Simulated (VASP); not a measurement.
# BaCoS3 (R3m) in VASP: density of states with PBE

Aim: the density of states of BaCoS3 with PBE.

Everything below comes from runs of VASP 6.6.1. Logs are shortened: lines on timing, memory, paths and dates and some standing lists are left out, and cuts for length are marked.

### 1 The cell of the first run

Symmetry: R3m, No. 160, trigonal system. Conventional cell: a = 6.432 Å, b = 6.432 Å, c = 7.911 Å, α = 90.00°, β = 90.00°, γ = 120.00°. Ba (site symmetry 3m) has 12 S at 3.15 to 3.30 Å and 8 Co at 3.86 to 4.05 Å within 4.1 Å. Within 2.8 Å of Co (site symmetry 3m) lie 6 S at 2.14 to 2.43 Å. S (site symmetry m) has 2 Co at 2.14 to 2.43 Å within 2.8 Å.

### 2 Density of states, PBE

POSCAR

```
BaCoS3
1.0
    4.5544468400      0.0000000000      0.0000000000
    0.0127181700      4.5544238100      0.0000000000
    0.0127181700      0.0126841400      4.5544128000
Ba Co S
1 1 3
Direct
    0.0000000000      0.0000000000      0.0000000000
    0.4880000000      0.4880000000      0.4880000000
    0.5116000000      0.5116000000      0.0195000000
    0.0195000000      0.5116000000      0.5116000000
    0.5116000000      0.0195000000      0.5116000000
```

INCAR.step1

```
SYSTEM = BaCoS3
ALGO     = Normal         ! electronic algorithm
EDIFF    = 1E-6           ! SCF threshold, eV
ENCUT    = 520            ! plane-wave cutoff, eV
GGA      = PE             ! functional
ISIF     = 2              ! what is computed and relaxed
ISMEAR   = -1             ! smearing method
LASPH    = .True.         ! aspherical terms in the spheres
LCHARG   = .True.         ! write CHGCAR
LMAXMIX  = 4              ! l up to which the mixer works
LREAL    = .False.        ! projectors in reciprocal space
LWAVE    = .False.        ! write WAVECAR
NBANDS   = 26             ! bands
NELM     = 100            ! most SCF steps
PREC     = Accurate       ! precision mode
SIGMA    = 0.1            ! smearing width, eV
```

KPOINTS.step1

```
k-points
0
Gamma
  8 8 8
  0 0 0
```

INCAR.step2

```
SYSTEM = BaCoS3
ALGO     = Normal         ! electronic algorithm
EDIFF    = 1E-6           ! SCF threshold, eV
ENCUT    = 520            ! plane-wave cutoff, eV
GGA      = PE             ! functional
ICHARG   = 11             ! starting density
ISIF     = 2              ! what is computed and relaxed
ISMEAR   = -5             ! smearing method
LASPH    = .True.         ! aspherical terms in the spheres
LCHARG   = .False.        ! write CHGCAR
LMAXMIX  = 4              ! l up to which the mixer works
LORBIT   = 10             ! projections on sites
LREAL    = .False.        ! projectors in reciprocal space
LWAVE    = .False.        ! write WAVECAR
NEDOS    = 2001           ! points of the DOS
NELM     = 100            ! most SCF steps
PREC     = Accurate       ! precision mode
SIGMA    = 0.1            ! smearing width, eV
```

KPOINTS.step2

```
k-points
0
Gamma
  12 12 12
  0 0 0
```

Potentials or basis: VASP PAW PBE potentials, release 64 (Ba_sv, Co, S).

Command:

```console
$ cat potpaw_PBE.64/Ba_sv/POTCAR potpaw_PBE.64/Co/POTCAR potpaw_PBE.64/S/POTCAR > POTCAR
$ cp INCAR.step1 INCAR
$ cp KPOINTS.step1 KPOINTS
$ mpirun -np 1 vasp_std > vasp.out
$ cp INCAR.step2 INCAR
$ cp KPOINTS.step2 KPOINTS
$ mpirun -np 1 vasp_std > vasp.out
```

OUTCAR:

```text
SYSTEM = BaCoS3
   EDIFF = 1E-6
   ENCUT = 520
   GGA = PE
   ICHARG = 11
   ISIF = 2
   ISMEAR = -5
   LASPH = .True.
   LORBIT = 10
   LREAL = .False.
   NELM = 100
   PREC = Accurate

 ion  position               nearest neighbor table
   1  0.000  0.000  0.000-   3 3.15   4 3.15   5 3.15   4 3.22   3 3.22   3 3.22   4 3.22   5 3.22
                             5 3.22   3 3.30   4 3.30   5 3.30   2 3.86   2 3.91   2 3.91   2 3.91
   2  0.488  0.488  0.488-   5 2.14   4 2.14   3 2.14   5 2.43   4 2.43   3 2.43   1 3.86   1 3.91
                             1 3.91   1 3.91
   3  0.512  0.512  0.020-   2 2.14   2 2.43   1 3.15   1 3.22   1 3.22   1 3.30
   4  0.020  0.512  0.512-   2 2.14   2 2.43   1 3.15   1 3.22   1 3.22   1 3.30
   5  0.512  0.020  0.512-   2 2.14   2 2.43   1 3.15   1 3.22   1 3.22   1 3.30

  LATTYP: Found a trigonal (rhomboedric) cell.
 ALAT       =     4.5544482204
 COS(alpha) =     0.0027924722

  Lattice vectors:

 A1 = (   4.5544468400,   0.0000000000,   0.0000000000)
 A2 = (   0.0127181700,   4.5544238100,   0.0000000000)
 A3 = (   0.0127181700,   0.0126841400,   4.5544128000)

Analysis of symmetry for initial positions (statically):
=====================================================================
 Subroutine PRICEL returns:
 Original cell was already a primitive cell.

 Routine SETGRP: Setting up the symmetry group for a
 trigonal (rhombohedral) supercell.

 Subroutine GETGRP returns: Found  6 space group operations
 (whereof  6 operations were pure point group operations)
 out of a pool of 12 trial point group operations.

The static configuration has the point symmetry C_3v.

Analysis of symmetry for dynamics (positions and initial velocities):
=====================================================================
 Subroutine PRICEL returns:
 Original cell was already a primitive cell.

 Routine SETGRP: Setting up the symmetry group for a
 trigonal (rhombohedral) supercell.

 Subroutine GETGRP returns: Found  6 space group operations
 (whereof  6 operations were pure point group operations)
 out of a pool of 12 trial point group operations.

The dynamic configuration has the point symmetry C_3v.

 Subroutine INISYM returns: Found  6 space group operations
 (whereof  6 operations are pure point group operations),
 and found     1 'primitive' translations

----------------------------------------------------------------------------------------

                                     Primitive cell

  volume of cell :      94.4716

  direct lattice vectors                    reciprocal lattice vectors
     4.554446840  0.000000000  0.000000000     0.219565632 -0.000613134 -0.000611428
     0.012718170  4.554423810  0.000000000     0.000000000  0.219566743 -0.000611498
     0.012718170  0.012684140  4.554412800     0.000000000  0.000000000  0.219567273

  length of vectors
     4.554446840  4.554441568  4.554448220     0.219567340  0.219567594  0.219567273

  position of ions in fractional coordinates (direct lattice)
     0.000000000  0.000000000  0.000000000
     0.488000000  0.488000000  0.488000000
     0.511600000  0.511600000  0.019500000
     0.019500000  0.511600000  0.511600000
     0.511600000  0.019500000  0.511600000

  ion indices of the primitive-cell ions
   primitive index   ion index
                 1           1
                 2           2
                 3           3
                 4           4
                 5           5

----------------------------------------------------------------------------------------

 KPOINTS: k-points

Automatic generation of k-mesh.
 Grid dimensions read from file:
 generate k-points for:   12   12   12

 Generating k-lattice:

  Cartesian coordinates                     Fractional coordinates (reciprocal lattice)
     0.018297136 -0.000051095 -0.000050952     0.083333333 -0.000000000 -0.000000000
     0.000000000  0.018297229 -0.000050958     0.000000000  0.083333333 -0.000000000
     0.000000000  0.000000000  0.018297273     0.000000000  0.000000000  0.083333333

  Length of vectors
     0.018297278  0.018297300  0.018297273

  Shift w.r.t. Gamma in fractional coordinates (k-lattice)
     0.000000000  0.000000000  0.000000000

 TETIRR: Found    864 inequivalent tetrahedra from    10368

 Subroutine IBZKPT returns following result:
 ===========================================

 Found    189 irreducible k-points:

 Following reciprocal coordinates:
            Coordinates               Weight
  0.000000  0.000000  0.000000      1.000000
  0.083333  0.000000  0.000000      6.000000
  0.166667 -0.000000  0.000000      6.000000
  0.250000  0.000000  0.000000      6.000000
  0.333333  0.000000  0.000000      6.000000
  0.416667  0.000000  0.000000      6.000000
[... 16 lines left out ...]
  0.500000  0.166667  0.000000     12.000000
 -0.416667  0.166667 -0.000000     12.000000
 [... further k-points ...]
   k-points           NKPTS =    189   k-points in BZ     NKDIM =    189   number of bands    NBANDS=     22
   number of dos      NEDOS =   2001   number of ions     NIONS =      5
   total plane-waves  NPLWV =  46656
   dimension x,y,z NGX =    36 NGY =   36 NGZ =   36
   dimension x,y,z NGXF=    72 NGYF=   72 NGZF=   72
   ions per type =               1   1   3
   NGX,Y,Z   is equivalent  to a cutoff of  13.14, 13.14, 13.14 a.u.
   NGXF,Y,Z  is equivalent  to a cutoff of  26.28, 26.28, 26.28 a.u.
 SYSTEM =  BaCoS3
   PREC   = accura    normal or accurate (medium, high low for compatibility)
   ISTART =      0    job   : 0-new  1-cont  2-samecut
   ICHARG =     11    charge: 1-file 2-atom 10-const
   ISPIN  =      1    spin polarized calculation?
   LNONCOLLINEAR =      F non collinear calculations
   LSORBIT =      F    spin-orbit coupling
   LASPH  =      T    aspherical Exc in radial PAW
   ENCUT  =  520.0 eV  38.22 Ry    6.18 a.u.   8.47  8.47  8.47*2*pi/ulx,y,z
   NELM   =    100;   NELMIN=  2; NELMDL=  0     # of ELM steps
   EDIFF  = 0.1E-05   stopping-criterion for ELM
   LREAL  =      F    real-space projection
   EDIFFG = 0.1E-04   stopping-criterion for IOM
   NSW    =      0    number of steps for IOM
   IBRION =     -1    ionic relax: 0-MD 1-quasi-New 2-CG
   NFREE  =      0    steps in history (QN), initial steepest desc. (CG)
   ISIF   =      2    stress and relaxation
   ISYM   =      2    0-nonsym 1-usesym 2-fastsym
   POTIM  = 0.5000    time-step for ionic-motion
   TEBEG  =    0.0;   TEEND  =   0.0 temperature during run
   PSTRESS=    0.0 pullay stress
   NELECT =      37.0000    total number of electrons
   NUPDOWN=      -1.0000    fix difference up-down
   EMIN   =  10.00;   EMAX   =-10.00  energy-range for DOS
   EFERMI =   0.00;   METHOD = LEGACY
   ISMEAR =    -5;   SIGMA  =   0.10  broadening in eV -4-tet -1-fermi 0-gaus
   EFERMI_NEDOS =   21; number of points for ismear=-14 and -15
   IALGO  =     38    algorithm
   IMIX   =      4    mixing-type and parameters
     AMIX     =   0.40;   BMIX     =  1.00
     AMIX_MAG =   1.60;   BMIX_MAG =  1.00
  volume/ion in A,a.u.               =      18.89       127.51
  Fermi-wavevector in a.u.,A,eV,Ry     =   1.197774  2.263465 19.519772  1.434663
  Thomas-Fermi vector in A             =   2.333680
   LORBIT       =     10    0 simple, 1 ext, 2 COOP (PROOUT), +10 PAW based schemes
   GGA     = PE    functional components
   LHFCALC =     F    Hartree Fock is set to
   AEXX    =    0.0000 exact exchange contribution
   IVDW    =     0    specifies the selected vdW correction
   LEPSILON=     F    determine dielectric tensor
   LRPA    =     F    only Hartree local field effects (RPA)
 non-spin polarized calculation
 Fermi weights with tetrahedron method with Bloechl corrections
  energy-cutoff  :      520.00
  volume of cell :       94.47
 maximum number of plane-waves:      2563
 NGX is ok and might be reduce to    36

 number of electron      36.9999996 magnetization

 Free energy of the ion-electron system (eV)
  ---------------------------------------------------
  ext. energy  EPLUGINS =         0.00000000
  ---------------------------------------------------
  free energy    TOTEN  =       -24.74235533 eV

  energy without entropy =      -24.74235533  energy(sigma->0) =      -24.74235533

 E-fermi :   5.4025     XC(G=0): -10.5775

 val. band max:        5.4352926770   @ k =  -0.0833   0.5000   0.0833
 cond. band min:       5.4082657175   @ k =  -0.2500  -0.4167   0.1667
 fundamental gap:     -0.0270269596
 Fermi energy:         5.4025148094

 k-point     1 :       0.0000    0.0000    0.0000
  band No.  band energies     occupation
      1     -20.9008      2.00000
      2      -8.4950      2.00000
      3      -6.3563      2.00000
      4      -6.3563      2.00000
      5      -6.2392      2.00000
      6      -6.1178      2.00000
[... 14 lines left out ...]
     21       5.8979      0.00000
     22       8.4011      0.00000

 k-point     2 :       0.0833    0.0000    0.0000
  band No.  band energies     occupation
      1     -20.8995      2.00000
      2      -8.4983      2.00000
      3      -6.5216      2.00000
      4      -6.3475      2.00000
      5      -6.2312      2.00000
      6      -6.1166      2.00000
[... 14 lines left out ...]
     21       5.9903      0.00000
     22       8.4999      0.00000
[... 523 lines left out ...]
     21       6.7728      0.00000
     22      10.5817      0.00000

 k-point    24 :      -0.4167    0.1667   -0.0000
  band No.  band energies     occupation
      1     -20.8776      2.00000
      2      -8.4802      2.00000
      3      -7.2041      2.00000
      4      -6.3087      2.00000
      5      -6.1444      2.00000
      6      -5.8583      2.00000
[... 14 lines left out ...]
     21       6.7752      0.00000
     22      10.5567      0.00000

 [... further k-points ...]

------------------------ aborting loop because EDIFF is reached ----------------------------------------

  FORCE on cell =-STRESS in cart. coord.  units (eV):
  Direction    XX          YY          ZZ          XY          YZ          ZX
  --------------------------------------------------------------------------------------
  -------------------------------------------------------------------------------------
  Total        7.5101916      7.5085778      7.5070163      0.2858690      0.2842814      0.2850743
  in kB      127.3679408    127.3405723    127.3140898      4.8481507      4.8212274      4.8346744
  external PRESSURE =     127.3408676 kB  Pullay stress =       0.0000000 kB

 VOLUME and BASIS-vectors are now :
 -----------------------------------------------------------------------------
  energy-cutoff  :      520.00
  volume of cell :       94.47
      direct lattice vectors                 reciprocal lattice vectors
     4.554446840  0.000000000  0.000000000     0.219565632 -0.000613134 -0.000611428
     0.012718170  4.554423810  0.000000000     0.000000000  0.219566743 -0.000611498
     0.012718170  0.012684140  4.554412800     0.000000000  0.000000000  0.219567273

 POSITION                                       TOTAL-FORCE (eV/Angst)
 -----------------------------------------------------------------------------------
      0.00000      0.00000      0.00000         0.227433      0.226799      0.226168
      2.23498      2.22875      2.22255        -0.114872     -0.114552     -0.114233
      2.33681      2.33029      0.08881         0.188988      0.188460     -0.491593
      0.10182      2.33653      2.33004        -0.490537      0.190358      0.189829
      2.33681      0.09530      2.33004         0.188988     -0.491066      0.189829
 -----------------------------------------------------------------------------------
    total drift:                                0.025869      0.025826      0.025727

  FREE ENERGIE OF THE ION-ELECTRON SYSTEM (eV)
  ---------------------------------------------------
  free  energy   TOTEN  =       -24.7423553335 eV

  energy  without entropy=      -24.7423553335  energy(sigma->0) =      -24.74235533

 total charge

# of ion       s       p       d       tot
------------------------------------------
    1        2.007   5.607   0.351   7.964
    2        0.421   0.513   7.495   8.429
    3        1.359   2.334   0.000   3.693
    4        1.359   2.334   0.000   3.693
    5        1.359   2.334   0.000   3.693
--------------------------------------------------
tot          6.503  13.124   7.846  27.473
```

Wall time 7.3 min (1 thread of AMD EPYC 7R43 (Zen 3), shared host); peak memory 0.48 GiB.

What came out:

```yaml
Valence_electrons_inside_the_program's_atomic_spheres: Ba 7.96; Co 8.43; S 3.69
```

Caveat: spin-orbit coupling is left out, which moves the levels of the heavy elements; the run has no spin polarisation; tetrahedron occupations give inexact forces and stress in metals. Spin polarisation is off, so any magnetic state and its effect on volume and gap are missing.
